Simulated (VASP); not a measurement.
# O (Fm-3m) in VASP: a series of runs

Runs on O. Level: PBE. Tasks: electric field gradients.

Everything below comes from runs of VASP 6.6.1. Logs are shortened: lines on timing, memory, paths and dates and some standing lists are left out, and cuts for length are marked.

### Step 1. The cell of the first run

It takes space group Fm-3m (No. 225, cubic). The conventional cell has a = 3.194 Å, b = 3.194 Å, c = 3.194 Å, α = 90.00°, β = 90.00°, γ = 90.00°. Within 3.0 Å of O (site symmetry m-3m) lie 12 O at 2.26 Å.

### Step 2. Electric field gradients, PBE (volume scaled by 1.02)

File INCAR:

```
SYSTEM = O
PREC = Accurate
ENCUT = 520
EDIFF = 1E-8
ISMEAR = -1
SIGMA = 0.03
LREAL = .FALSE.
LASPH = .TRUE.
NELM = 100
ALGO = Normal
ISIF = 2
LWAVE = .FALSE.
LCHARG = .FALSE.
GGA = PE
LEFG = .TRUE.
NBANDS = 9
```

File KPOINTS:

```
Automatic mesh
0
G
  16 16 16
  0 0 0
```

File POSCAR:

```
O
1.0
    0.0000000000      1.5967551540      1.5967551540
    1.5967551540      0.0000000000      1.5967551540
    1.5967551540      1.5967551540      0.0000000000
O
1
Direct
    0.0000000000      0.0000000000      0.0000000000
```

Potentials or basis: VASP PAW PBE potentials, release 64 (O).

Launch:

```bash
$ cat potpaw_PBE.64/O/POTCAR > POTCAR
$ mpirun -np 1 vasp_std > vasp.out
```

OUTCAR:

```text
SYSTEM = O
   PREC = Accurate
   ENCUT = 520
   EDIFF = 1E-8
   ISMEAR = -1
   LREAL = .FALSE.
   LASPH = .TRUE.
   NELM = 100
   ISIF = 2
   GGA = PE

 ion  position               nearest neighbor table
   1  0.000  0.000  0.000-

  LATTYP: Found a face centered cubic cell.
 ALAT       =     3.1935103080

  Lattice vectors:

 A1 = (   0.0000000000,   1.5967551540,   1.5967551540)
 A2 = (   1.5967551540,   0.0000000000,   1.5967551540)
 A3 = (   1.5967551540,   1.5967551540,   0.0000000000)

Analysis of symmetry for initial positions (statically):
=====================================================================
 Subroutine PRICEL returns:
 Original cell was already a primitive cell.

 Routine SETGRP: Setting up the symmetry group for a
 face centered cubic supercell.

 Subroutine GETGRP returns: Found 48 space group operations
 (whereof 48 operations were pure point group operations)
 out of a pool of 48 trial point group operations.

The static configuration has the point symmetry O_h .

Analysis of symmetry for dynamics (positions and initial velocities):
=====================================================================
 Subroutine PRICEL returns:
 Original cell was already a primitive cell.

 Routine SETGRP: Setting up the symmetry group for a
 face centered cubic supercell.

 Subroutine GETGRP returns: Found 48 space group operations
 (whereof 48 operations were pure point group operations)
 out of a pool of 48 trial point group operations.

The dynamic configuration has the point symmetry O_h .

 Subroutine INISYM returns: Found 48 space group operations
 (whereof 48 operations are pure point group operations),
 and found     1 'primitive' translations

----------------------------------------------------------------------------------------

                                     Primitive cell

  volume of cell :       8.1423

  direct lattice vectors                    reciprocal lattice vectors
     0.000000000  1.596755154  1.596755154    -0.313135047  0.313135047  0.313135047
     1.596755154  0.000000000  1.596755154     0.313135047 -0.313135047  0.313135047
     1.596755154  1.596755154  0.000000000     0.313135047  0.313135047 -0.313135047

[... 112 lines left out ...]
 non-spin polarized calculation
  energy-cutoff  :      520.00
  volume of cell :        8.14
 maximum number of plane-waves:       229
 NGX is ok and might be reduce to    18
   NGX =  9   NGY =  9   NGZ =  9

 number of electron       6.0000003 magnetization

 Free energy of the ion-electron system (eV)
  ---------------------------------------------------
  ext. energy  EPLUGINS =         0.00000000
  ---------------------------------------------------
  free energy    TOTEN  =        -2.28856904 eV

  energy without entropy =       -2.28540016  energy(sigma->0) =       -2.28698460

 E-fermi :   1.6739     XC(G=0): -11.9691

 val. band max:        1.6708067766   @ k =  -0.3750   0.1250   0.0000
 cond. band min:       1.6769596972   @ k =   0.3125   0.3125   0.0000
 fundamental gap:      0.0061529206
 Fermi energy:         1.6739199589

 k-point     1 :       0.0000    0.0000    0.0000
  band No.  band energies     occupation
      1     -19.2034      2.00000
      2       3.4671      0.00000
      3       3.4671      0.00000
      4       3.4671      0.00000
      5      19.5828      0.00000
      6      36.0013      0.00000
      7      36.0013      0.00000
      8      36.0013      0.00000
      9      40.6378      0.00000
[... 265 lines left out ...]
 k-point    24 :      -0.0625    0.0625    0.0000
  band No.  band energies     occupation
      1     -18.9148      2.00000
      2       2.7459      0.00000
      3       3.2466      0.00000
      4       3.4449      0.00000
      5      20.1213      0.00000
      6      33.0715      0.00000
      7      36.0213      0.00000
      8      36.4524      0.00000
      9      43.1866      0.00000

 [... further k-points ...]
[... 5 lines left out ...]
  --------------------------------------------------------------------------------------
  -------------------------------------------------------------------------------------
  Total       -0.1579119     -0.1579119     -0.1579119     -0.0000000     -0.0000000      0.0000000
  in kB      -31.0728103    -31.0728103    -31.0728103     -0.0000000     -0.0000000      0.0000000
  external PRESSURE =     -31.0728103 kB  Pullay stress =       0.0000000 kB

 VOLUME and BASIS-vectors are now :
 -----------------------------------------------------------------------------
  energy-cutoff  :      520.00
  volume of cell :        8.14
      direct lattice vectors                 reciprocal lattice vectors
     0.000000000  1.596755154  1.596755154    -0.313135047  0.313135047  0.313135047
     1.596755154  0.000000000  1.596755154     0.313135047 -0.313135047  0.313135047
     1.596755154  1.596755154  0.000000000     0.313135047  0.313135047 -0.313135047

 POSITION                                       TOTAL-FORCE (eV/Angst)
 -----------------------------------------------------------------------------------
      0.00000      0.00000      0.00000         0.000000      0.000000      0.000000
 -----------------------------------------------------------------------------------
    total drift:                                0.000000     -0.000000      0.000000

  FREE ENERGIE OF THE ION-ELECTRON SYSTEM (eV)
  ---------------------------------------------------
  free  energy   TOTEN  =        -2.2885690419 eV

  energy  without entropy=       -2.2854001572  energy(sigma->0) =       -2.28698460

 Electric field gradients (V/A^2)
---------------------------------------------------------------------
 ion       V_xx      V_yy      V_zz      V_xy      V_xz      V_yz
---------------------------------------------------------------------
   1      -0.000    -0.000     0.000    -0.001    -0.001    -0.001
---------------------------------------------------------------------

 Electric field gradients after diagonalization (V/A^2)
 (convention: |V_zz| > |V_xx| > |V_yy|)
----------------------------------------------------------------------
 ion       V_xx      V_yy      V_zz     asymmetry (V_yy - V_xx)/ V_zz
----------------------------------------------------------------------
   1       0.001     0.001    -0.003       0.000
----------------------------------------------------------------------

           NMR quadrupolar parameters

 Cq : quadrupolar parameter    Cq=e*Q*V_zz/h
 eta: asymmetry parameters     (V_yy - V_xx)/ V_zz
 Q  : nuclear electric quadrupole moment in mb (millibarn)
----------------------------------------------------------------------
 ion       Cq(MHz)       eta       Q (mb)
----------------------------------------------------------------------
   1      -0.000       0.000       1.000
----------------------------------------------------------------------
```

Wall time 6 s (1 thread of AMD EPYC 9R14 (Zen 4), shared host); peak memory 0.09 GiB.

Results:

```
Free energy            : -2.2886 eV
Pressure               : -3.1 GPa
Band gap on the k mesh : zero (band 3 reaches 3.47 eV, above the bottom of band 4 at 0.22 eV)
```

Caveat: without QUAD_EFG the Cq values of the log hold for a quadrupole moment of 1 mb, not for the nuclei.

### Step 3. Electric field gradients, PBE (volume scaled by 1.04)

File INCAR:

```
PREC = Accurate
ENCUT = 520
EDIFF = 1E-8
ISMEAR = -1
SIGMA = 0.03
LREAL = False
LASPH = True
NELM = 60
ALGO = Normal
ISIF = 2
LWAVE = False
LCHARG = False
GGA = PE
LEFG = True
NBANDS = 9
```

File KPOINTS:

```
Automatic mesh
0
Gamma
  16 16 16
```

File POSCAR:

```
O
1.0
    0.0000000000      1.6071239845      1.6071239845
    1.6071239845      0.0000000000      1.6071239845
    1.6071239845      1.6071239845      0.0000000000
O
1
Direct
    0.0000000000      0.0000000000      0.0000000000
```

Potentials or basis: VASP PAW PBE potentials, release 64 (O).

Launch:

```bash
$ cat potpaw_PBE.64/O/POTCAR > POTCAR
$ mpirun -np 1 vasp_std > vasp.out
```

OUTCAR:

```text
PREC = Accurate
   ENCUT = 520
   EDIFF = 1E-8
   ISMEAR = -1
   LREAL = False
   LASPH = True
   NELM = 60
   ISIF = 2
   GGA = PE

 ion  position               nearest neighbor table
   1  0.000  0.000  0.000-

  LATTYP: Found a face centered cubic cell.
 ALAT       =     3.2142479690

  Lattice vectors:

 A1 = (   0.0000000000,   1.6071239845,   1.6071239845)
 A2 = (   1.6071239845,   0.0000000000,   1.6071239845)
 A3 = (   1.6071239845,   1.6071239845,   0.0000000000)

Analysis of symmetry for initial positions (statically):
=====================================================================
 Subroutine PRICEL returns:
 Original cell was already a primitive cell.

 Routine SETGRP: Setting up the symmetry group for a
 face centered cubic supercell.

 Subroutine GETGRP returns: Found 48 space group operations
 (whereof 48 operations were pure point group operations)
 out of a pool of 48 trial point group operations.

The static configuration has the point symmetry O_h .

Analysis of symmetry for dynamics (positions and initial velocities):
=====================================================================
 Subroutine PRICEL returns:
 Original cell was already a primitive cell.

 Routine SETGRP: Setting up the symmetry group for a
 face centered cubic supercell.

 Subroutine GETGRP returns: Found 48 space group operations
 (whereof 48 operations were pure point group operations)
 out of a pool of 48 trial point group operations.

The dynamic configuration has the point symmetry O_h .

 Subroutine INISYM returns: Found 48 space group operations
 (whereof 48 operations are pure point group operations),
 and found     1 'primitive' translations

----------------------------------------------------------------------------------------

                                     Primitive cell

  volume of cell :       8.3019

  direct lattice vectors                    reciprocal lattice vectors
     0.000000000  1.607123985  1.607123985    -0.311114765  0.311114765  0.311114765
     1.607123985  0.000000000  1.607123985     0.311114765 -0.311114765  0.311114765
     1.607123985  1.607123985  0.000000000     0.311114765  0.311114765 -0.311114765

  length of vectors
     2.272816535  2.272816535  2.272816535     0.538866579  0.538866579  0.538866579

  position of ions in fractional coordinates (direct lattice)
     0.000000000  0.000000000  0.000000000

  ion indices of the primitive-cell ions
   primitive index   ion index
                 1           1

----------------------------------------------------------------------------------------

 KPOINTS: Automatic mesh

Automatic generation of k-mesh.
 Grid dimensions read from file:
 generate k-points for:   16   16   16

 Generating k-lattice:

  Cartesian coordinates                     Fractional coordinates (reciprocal lattice)
    -0.019444673  0.019444673  0.019444673     0.062500000  0.000000000  0.000000000
[... 62 lines left out ...]
   NSW    =      0    number of steps for IOM
   IBRION =     -1    ionic relax: 0-MD 1-quasi-New 2-CG
   NFREE  =      0    steps in history (QN), initial steepest desc. (CG)
   ISIF   =      2    stress and relaxation
   ISYM   =      2    0-nonsym 1-usesym 2-fastsym
   POTIM  = 0.5000    time-step for ionic-motion
   TEBEG  =    0.0;   TEEND  =   0.0 temperature during run
   PSTRESS=    0.0 pullay stress
   NELECT =       6.0000    total number of electrons
   NUPDOWN=      -1.0000    fix difference up-down
   EMIN   =  10.00;   EMAX   =-10.00  energy-range for DOS
   EFERMI =   0.00;   METHOD = LEGACY
   ISMEAR =    -1;   SIGMA  =   0.03  broadening in eV -4-tet -1-fermi 0-gaus
   EFERMI_NEDOS =   21; number of points for ismear=-14 and -15
   IALGO  =     38    algorithm
   IMIX   =      4    mixing-type and parameters
     AMIX     =   0.40;   BMIX     =  1.00
     AMIX_MAG =   1.60;   BMIX_MAG =  1.00
  volume/ion in A,a.u.               =       8.30        56.02
  Fermi-wavevector in a.u.,A,eV,Ry     =   1.469149  2.776289 29.366801  2.158399
  Thomas-Fermi vector in A             =   2.584561
   LORBIT       =      0    0 simple, 1 ext, 2 COOP (PROOUT), +10 PAW based schemes
   GGA     = PE    functional components
   LHFCALC =     F    Hartree Fock is set to
   AEXX    =    0.0000 exact exchange contribution
   IVDW    =     0    specifies the selected vdW correction
   LEPSILON=     F    determine dielectric tensor
   LRPA    =     F    only Hartree local field effects (RPA)
 non-spin polarized calculation
  energy-cutoff  :      520.00
  volume of cell :        8.30
 maximum number of plane-waves:       229
 NGX is ok and might be reduce to    18
   NGX =  9   NGY =  9   NGZ =  9

 number of electron       6.0000000 magnetization

 Free energy of the ion-electron system (eV)
  ---------------------------------------------------
  ext. energy  EPLUGINS =         0.00000000
  ---------------------------------------------------
  free energy    TOTEN  =        -2.28476439 eV

  energy without entropy =       -2.28150147  energy(sigma->0) =       -2.28313293

 E-fermi :   1.4417     XC(G=0): -11.8586

 val. band max:        1.4373934569   @ k =  -0.3750   0.1250   0.0000
 cond. band min:       1.4453637664   @ k =   0.3125   0.3125   0.0000
 fundamental gap:      0.0079703095
 Fermi energy:         1.4416665999

 k-point     1 :       0.0000    0.0000    0.0000
  band No.  band energies     occupation
      1     -19.2389      2.00000
      2       3.1844      0.00000
      3       3.1844      0.00000
      4       3.1844      0.00000
      5      19.0273      0.00000
      6      35.5303      0.00000
      7      35.5303      0.00000
      8      35.5303      0.00000
      9      40.1127      0.00000
[... 265 lines left out ...]
 k-point    24 :      -0.0625    0.0625    0.0000
  band No.  band energies     occupation
      1     -18.9582      2.00000
      2       2.4761      0.00000
      3       2.9704      0.00000
      4       3.1623      0.00000
      5      19.5661      0.00000
      6      32.6323      0.00000
      7      35.5398      0.00000
      8      35.9747      0.00000
      9      42.6206      0.00000

 [... further k-points ...]
[... 5 lines left out ...]
  --------------------------------------------------------------------------------------
  -------------------------------------------------------------------------------------
  Total       -0.2834484     -0.2834484     -0.2834484      0.0000000      0.0000000      0.0000000
  in kB      -54.7024120    -54.7024120    -54.7024120      0.0000000      0.0000000      0.0000000
  external PRESSURE =     -54.7024120 kB  Pullay stress =       0.0000000 kB

 VOLUME and BASIS-vectors are now :
 -----------------------------------------------------------------------------
  energy-cutoff  :      520.00
  volume of cell :        8.30
      direct lattice vectors                 reciprocal lattice vectors
     0.000000000  1.607123985  1.607123985    -0.311114765  0.311114765  0.311114765
     1.607123985  0.000000000  1.607123985     0.311114765 -0.311114765  0.311114765
     1.607123985  1.607123985  0.000000000     0.311114765  0.311114765 -0.311114765

 POSITION                                       TOTAL-FORCE (eV/Angst)
 -----------------------------------------------------------------------------------
      0.00000      0.00000      0.00000         0.000000     -0.000000     -0.000000
 -----------------------------------------------------------------------------------
    total drift:                                0.000000     -0.000000      0.000000

  FREE ENERGIE OF THE ION-ELECTRON SYSTEM (eV)
  ---------------------------------------------------
  free  energy   TOTEN  =        -2.2847643874 eV

  energy  without entropy=       -2.2815014749  energy(sigma->0) =       -2.28313293

 Electric field gradients (V/A^2)
---------------------------------------------------------------------
 ion       V_xx      V_yy      V_zz      V_xy      V_xz      V_yz
---------------------------------------------------------------------
   1      -0.000    -0.000     0.000    -0.001    -0.001    -0.001
---------------------------------------------------------------------

 Electric field gradients after diagonalization (V/A^2)
 (convention: |V_zz| > |V_xx| > |V_yy|)
----------------------------------------------------------------------
 ion       V_xx      V_yy      V_zz     asymmetry (V_yy - V_xx)/ V_zz
----------------------------------------------------------------------
   1       0.001     0.001    -0.003       0.000
----------------------------------------------------------------------

           NMR quadrupolar parameters

 Cq : quadrupolar parameter    Cq=e*Q*V_zz/h
 eta: asymmetry parameters     (V_yy - V_xx)/ V_zz
 Q  : nuclear electric quadrupole moment in mb (millibarn)
----------------------------------------------------------------------
 ion       Cq(MHz)       eta       Q (mb)
----------------------------------------------------------------------
   1      -0.000       0.000       1.000
----------------------------------------------------------------------
```

Wall time 6 s (1 thread of AMD EPYC 9R14 (Zen 4), shared host); peak memory 0.09 GiB.

What came out:

- Free energy: -2.2848 eV
- Pressure: -5.5 GPa
- Band gap on the k mesh: zero (band 3 reaches 3.18 eV, above the bottom of band 4 at 0.04 eV)

Levels at points of the mesh, in eV from the Fermi level:
```
           k point  band 1  band 2  band 3  band 4  band 5  band 6
(0.00, 0.00, 0.00)  -20.68    1.74    1.74    1.74   17.59   34.09
(0.50, 0.00, 0.00)  -16.74   -6.32    1.00    1.00   21.22   24.34
(0.50, 0.50, 0.00)  -15.44   -5.32   -0.69   -0.69   17.00   21.75
```

Caveat: without QUAD_EFG the Cq values of the log hold for a quadrupole moment of 1 mb, not for the nuclei.

(Continued in part 2 of 2.)
